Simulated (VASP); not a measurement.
# RbBr (Pm-3m) in VASP: further runs

RbBr is run at these levels: PBEsol; tasks: elastic constants.

All numbers are computed with VASP 6.6.1; they aren't measurements. Logs are shortened: lines on timing, memory, paths and dates and some standing lists are left out, and cuts for length are marked.

## Step 1: The cell of the first run

Symmetry: Pm-3m, No. 221, cubic system. The conventional cell has a = 3.617 Å, b = 3.617 Å, c = 3.617 Å, α = 90.00°, β = 90.00°, γ = 90.00°. Within 4.1 Å of Rb (site symmetry m-3m) lie 8 Br at 3.13 Å and 6 Rb at 3.62 Å. Br (site symmetry m-3m) has 8 Rb at 3.13 Å and 6 Br at 3.62 Å within 4.1 Å.

## Step 2: Elastic constants, PBEsol

The input, INCAR:

```
SYSTEM = RbBr
PREC     = Accurate       ! precision mode
ENCUT    = 600            ! plane-wave cutoff, eV
EDIFF    = 1E-8           ! SCF threshold, eV
ISMEAR   = 0              ! smearing method
SIGMA    = 0.01           ! smearing width, eV
LREAL    = .False.        ! projectors in reciprocal space
LASPH    = .True.         ! aspherical terms in the spheres
NELM     = 60             ! most SCF steps
ALGO     = Normal         ! electronic algorithm
ISIF     = 3              ! what is computed and relaxed
LWAVE    = .False.        ! write WAVECAR
LCHARG   = .False.        ! write CHGCAR
GGA      = PS             ! functional
IBRION   = 6              ! ionic algorithm
NFREE    = 2            
POTIM    = 0.015          ! step
NSW      = 1              ! ionic steps
```

The input, KPOINTS:

```
Automatic mesh
0
Gamma
  6 6 6
  0 0 0
```

The input, POSCAR:

```
RbBr
1.0
    3.6171364673      0.0000000000      0.0000000000
    0.0000000000      3.6171364673      0.0000000000
    0.0000000000      0.0000000000      3.6171364673
Rb Br
1 1
Direct
    0.0000000000      0.0000000000      0.0000000000
    0.5000000000      0.5000000000      0.5000000000
```

Potentials or basis: VASP PAW PBE potentials, release 64 (Rb_sv, Br).

Launch:

```
$ cat potpaw_PBE.64/Rb_sv/POTCAR potpaw_PBE.64/Br/POTCAR > POTCAR
$ mpirun -np 1 vasp_std > vasp.out
```

OUTCAR:

```text
SYSTEM = RbBr
   PREC = Accurate
   ENCUT = 600
   EDIFF = 1E-8
   ISMEAR = 0
   LREAL = .False.
   LASPH = .True.
   NELM = 60
   ISIF = 3
   GGA = PS
   IBRION = 6
   NFREE = 2
   POTIM = 0.015
   NSW = 1

 ion  position               nearest neighbor table
   1  0.000  0.000  0.000-   2 3.13   2 3.13   2 3.13   2 3.13   2 3.13   2 3.13   2 3.13   2 3.13

   2  0.500  0.500  0.500-   1 3.13   1 3.13   1 3.13   1 3.13   1 3.13   1 3.13   1 3.13   1 3.13

  LATTYP: Found a simple cubic cell.
 ALAT       =     3.6171364673

  Lattice vectors:

 A1 = (   3.6171364673,   0.0000000000,   0.0000000000)
 A2 = (   0.0000000000,   3.6171364673,   0.0000000000)
 A3 = (   0.0000000000,   0.0000000000,   3.6171364673)

Analysis of symmetry for initial positions (statically):
=====================================================================
 Subroutine PRICEL returns:
 Original cell was already a primitive cell.

 Routine SETGRP: Setting up the symmetry group for a
 simple cubic supercell.

 Subroutine GETGRP returns: Found 48 space group operations
 (whereof 48 operations were pure point group operations)
 out of a pool of 48 trial point group operations.

The static configuration has the point symmetry O_h .

Analysis of symmetry for dynamics (positions and initial velocities):
=====================================================================
 Subroutine PRICEL returns:
 Original cell was already a primitive cell.

 Routine SETGRP: Setting up the symmetry group for a
 simple cubic supercell.

 Subroutine GETGRP returns: Found 48 space group operations
 (whereof 48 operations were pure point group operations)
 out of a pool of 48 trial point group operations.

The dynamic configuration has the point symmetry O_h .

 Subroutine INISYM returns: Found 48 space group operations
 (whereof 48 operations are pure point group operations),
[... 1058 lines left out ...]
      3      -7.2794      2.00000
      4      -6.8999      2.00000
      5      -6.8307      2.00000
      6       0.3753      2.00000
      7       1.1212      2.00000
      8       1.4762      2.00000
      9       7.1652      0.00000
     10       7.9950      0.00000
     11       8.9380      0.00000
     12      11.4790      0.00000

 [... further k-points ...]

------------------------ aborting loop because EDIFF is reached ----------------------------------------

  FORCE on cell =-STRESS in cart. coord.  units (eV):
  Direction    XX          YY          ZZ          XY          YZ          ZX
  --------------------------------------------------------------------------------------
  -------------------------------------------------------------------------------------
  Total        4.5106796      4.5127126      4.5127126      0.0000000      0.0000000      0.0000000
  in kB      152.7066246    152.7754510    152.7754510      0.0000000      0.0000000      0.0000000
  external PRESSURE =     152.7525089 kB  Pullay stress =       0.0000000 kB
[... 17 lines left out ...]
  FREE ENERGIE OF THE ION-ELECTRON SYSTEM (eV)
  ---------------------------------------------------
  free  energy   TOTEN  =        -5.6205691140 eV

  energy  without entropy=       -5.6205691140  energy(sigma->0) =       -5.62056911

 INTERNAL STRAIN TENSORS FROM STRAINED CELLS
 ============================================

 INTERNAL STRAIN TENSOR FOR ION    1 for displacements in x,y,z  (eV/Angst):
          X           Y           Z          XY          YZ          ZX
  --------------------------------------------------------------------------------
  x     0.00000     0.00000     0.00000     0.00000     0.00000     0.00000
  y     0.00000     0.00000     0.00000     0.00000     0.00000     0.00000
  z     0.00000     0.00000     0.00000     0.00000     0.00000     0.00000

 INTERNAL STRAIN TENSORS FROM DISPLACED ATOMS
 ============================================

 INTERNAL STRAIN TENSOR FOR ION    1 for displacements in x,y,z  (eV/Angst):
          X           Y           Z          XY          YZ          ZX
  --------------------------------------------------------------------------------
  x     0.00000     0.00000     0.00000     0.00000     0.00000     0.00000
  y     0.00000     0.00000     0.00000     0.00000     0.00000     0.00000
  z     0.00000     0.00000     0.00000     0.00000     0.00000     0.00000

 INTERNAL STRAIN TENSOR FOR ION    2 for displacements in x,y,z  (eV/Angst):
          X           Y           Z          XY          YZ          ZX
  --------------------------------------------------------------------------------
  x     0.00000     0.00000     0.00000     0.00000     0.00000     0.00000
  y     0.00000     0.00000     0.00000     0.00000     0.00000     0.00000
  z     0.00000     0.00000     0.00000     0.00000     0.00000     0.00000

 Eigenvectors and eigenvalues of the dynamical matrix
 ----------------------------------------------------

   1 f  =    5.067734 THz    31.841510 2PiTHz  169.041403 cm-1    20.958453 meV
             X         Y         Z           dx          dy          dz
      0.000000  0.000000  0.000000     0.695035   -0.000000   -0.000000
      1.808568  1.808568  1.808568    -0.718976    0.000000   -0.000000
[... 21 lines left out ...]
   6 f/i=    0.000523 THz     0.003286 2PiTHz    0.017443 cm-1     0.002163 meV
             X         Y         Z           dx          dy          dz
      0.000000  0.000000  0.000000     0.567787   -0.403500   -0.178133
      1.808568  1.808568  1.808568     0.548881   -0.390064   -0.172202

--------------------------------------------------------------------------------------------------------

 ELASTIC MODULI CONTR FROM IONIC RELAXATION (kBar)
 Direction    XX          YY          ZZ          XY          YZ          ZX
 --------------------------------------------------------------------------------
 XX           0.0000      0.0000      0.0000      0.0000      0.0000      0.0000
 YY           0.0000      0.0000      0.0000      0.0000      0.0000      0.0000
 ZZ           0.0000      0.0000      0.0000      0.0000      0.0000      0.0000
 XY           0.0000      0.0000      0.0000      0.0000      0.0000      0.0000
 YZ           0.0000      0.0000      0.0000      0.0000      0.0000      0.0000
 ZX           0.0000      0.0000      0.0000      0.0000      0.0000      0.0000
 --------------------------------------------------------------------------------

 TOTAL ELASTIC MODULI (kBar)
 Direction    XX          YY          ZZ          XY          YZ          ZX
 --------------------------------------------------------------------------------
 XX         941.8236    514.8193    514.8193      0.0000      0.0000     -0.0000
 YY         514.8193    941.8236    514.8193      0.0000     -0.0000      0.0000
 ZZ         514.8193    514.8193    941.8236      0.0000      0.0000     -0.0000
 XY           0.0000      0.0000      0.0000    498.2364      0.0000      0.0000
 YZ           0.0000     -0.0000      0.0000      0.0000    498.2364      0.0000
 ZX          -0.0000      0.0000     -0.0000      0.0000      0.0000    498.2364
 --------------------------------------------------------------------------------
```

OSZICAR:

```text
N       E                     dE             d eps       ncg     rms          rms(c)
DAV:   1     0.889475974222E+02    0.88948E+02   -0.84266E+03   480   0.139E+03
DAV:   2    -0.130600322591E+01   -0.90254E+02   -0.84102E+02   664   0.214E+02
[... 197 lines left out ...]
DAV:   2    -0.562065150083E+01   -0.23483E-02   -0.24950E-02  1092   0.946E-01    0.852E-02
DAV:   3    -0.562059750973E+01    0.53991E-04   -0.32551E-04  1340   0.122E-01    0.552E-02
DAV:   4    -0.562056732442E+01    0.30185E-04   -0.13922E-04  1080   0.774E-02    0.190E-02
DAV:   5    -0.562056908116E+01   -0.17567E-05   -0.18398E-05  1052   0.269E-02    0.452E-03
DAV:   6    -0.562056917127E+01   -0.90109E-07   -0.72633E-07  1124   0.716E-03    0.311E-03
DAV:   7    -0.562056911353E+01    0.57734E-07   -0.11610E-07  1136   0.270E-03    0.157E-03
DAV:   8    -0.562056911396E+01   -0.42951E-09   -0.46360E-08  1064   0.137E-03
  17 F= -.56205691E+01 E0= -.56205691E+01  d E =-.141628E-25
```

stdout:

```text
POSCAR found type information on POSCAR RbBr
 POSCAR found :  2 types and       2 ions
 scaLAPACK will be used
 -----------------------------------------------------------------------------
|                                                                             |
|                                                                             |
|     You enforced a specific xc type in the INCAR file but a different       |
|     I HOPE YOU KNOW WHAT YOU ARE DOING!                                     |
|                                                                             |
[... 33 lines left out ...]
 Finite differences progress:
 bond charge predicted
 Finite differences progress:
 bond charge predicted
 Finite differences progress:
 bond charge predicted
 Finite differences progress:
 bond charge predicted
 Finite differences progress:
 bond charge predicted
 Finite differences progress:
```

Wall time 7.5 min (1 thread of Oxide Virtual Turin-like, shared host); peak memory 0.22 GiB.

Results:

| Property | Result |
| --- | --- |
| Elastic constants C11, C12, C44 | 109, 67, 50 GPa |
| Voigt bulk modulus | 81 GPa |
| Highest phonon frequency at Γ, LO-TO splitting left out | 169 cm⁻¹ |

Phonon frequencies in cm⁻¹ (negative: imaginary):
```tsv
q point	frequencies
(0.000, 0.000, 0.000)	0 0 0 169 169 169
```

Elastic tensor in Voigt notation (GPa, in the Cartesian axes of the cell as first typed):
```
109  67  67   0   0   0
 67 109  67   0   0   0
 67  67 109   0   0   0
  0   0   0  50   0   0
  0   0   0   0  50   0
  0   0   0   0   0  50
```

Clamped-ion elastic tensor (GPa):
```
109  67  67   0   0   0
 67 109  67   0   0   0
 67  67 109   0   0   0
  0   0   0  50   0   0
  0   0   0   0  50   0
  0   0   0   0   0  50
```

Note on the elastic constants: the cell is under a pressure of 15.3 GPa, the mean of the first three numbers on the first "in kB" line of OUTCAR. That line isn't among those quoted here. With IBRION = 6, VASP's tables follow a convention in which the nine constants of the upper-left block (C11, C12, …, C33) lack the cell's pressure, while stability, moduli and sound speeds follow from the slopes of stress against strain, which include it. So 15.3 GPa was added to those nine, and the others, such as C44, are unchanged. That makes C11 109 GPa in place of 94, and the Voigt bulk modulus 81 GPa in place of 66. The table in the OUTCAR excerpt is as VASP printed it.

Caveat: the cell is under stress, which shifts elastic constants; the PAW data sets were made with another functional, which shifts forces and pressure a little.

## Step 3: Elastic constants, PBEsol

This run uses another cell than the first one, of 25.43 Å³/atom.

The input, INCAR:

```
SYSTEM = RbBr
  PREC = Accurate
  ENCUT = 600
  EDIFF = 1E-8
  ISMEAR = 0
  SIGMA = 0.01
  LREAL = .False.
  LASPH = .True.
  NELM = 100
  ALGO = Normal
  ISIF = 3
  LWAVE = .False.
  LCHARG = .False.
  GGA = PS
  IBRION = 6
  NFREE = 2
  POTIM = 0.015
  NSW = 1
```

KPOINTS is that of step 2.

The input, POSCAR:

```
RbBr
1.0
    3.7049346666      0.0000000000      0.0000000000
    0.0000000000      3.7049346666      0.0000000000
    0.0000000000      0.0000000000      3.7049346666
Rb Br
1 1
Direct
    0.0000000000      0.0000000000      0.0000000000
    0.5000000000      0.5000000000      0.5000000000
```

Potentials or basis: VASP PAW PBE potentials, release 64 (Rb_sv, Br).

Launch:

```
$ cat potpaw_PBE.64/Rb_sv/POTCAR potpaw_PBE.64/Br/POTCAR > POTCAR
$ mpirun -np 1 vasp_std > vasp.out
```

Wall time 9.4 min (1 thread of Oxide Virtual Turin-like, shared host); peak memory 0.22 GiB.

The run converged. Its results:

```yaml
Elastic_constants_C11_C12_C44: 88, 48, 36 GPa
Voigt_bulk_modulus: 61 GPa
Highest_phonon_frequency_at_Γ_LO-TO_splitting_left_out: 148 cm⁻¹
```

Phonon frequencies in cm⁻¹ (negative: imaginary):
| q point | frequencies |
| --- | --- |
| (0.000, 0.000, 0.000) | 0 0 0 148 148 148 |

Elastic tensor in Voigt notation (GPa, in the Cartesian axes of the cell as first typed):
```
88 48 48  0  0  0
48 88 48  0  0  0
48 48 88  0  0  0
 0  0  0 36  0  0
 0  0  0  0 36  0
 0  0  0  0  0 36
```

Clamped-ion elastic tensor (GPa):
```
88 48 48  0  0  0
48 88 48  0  0  0
48 48 88  0  0  0
 0  0  0 36  0  0
 0  0  0  0 36  0
 0  0  0  0  0 36
```

Note on the elastic constants: here the cell is under a pressure of 10.2 GPa, so 10.2 GPa was added to the nine constants of the upper-left block (C11, C12, …, C33). That makes C11 88 GPa in place of 78, and the Voigt bulk modulus 61 GPa in place of 51.

Caveat: the cell is under stress, which shifts elastic constants; the PAW data sets were made with another functional, which shifts forces and pressure a little.
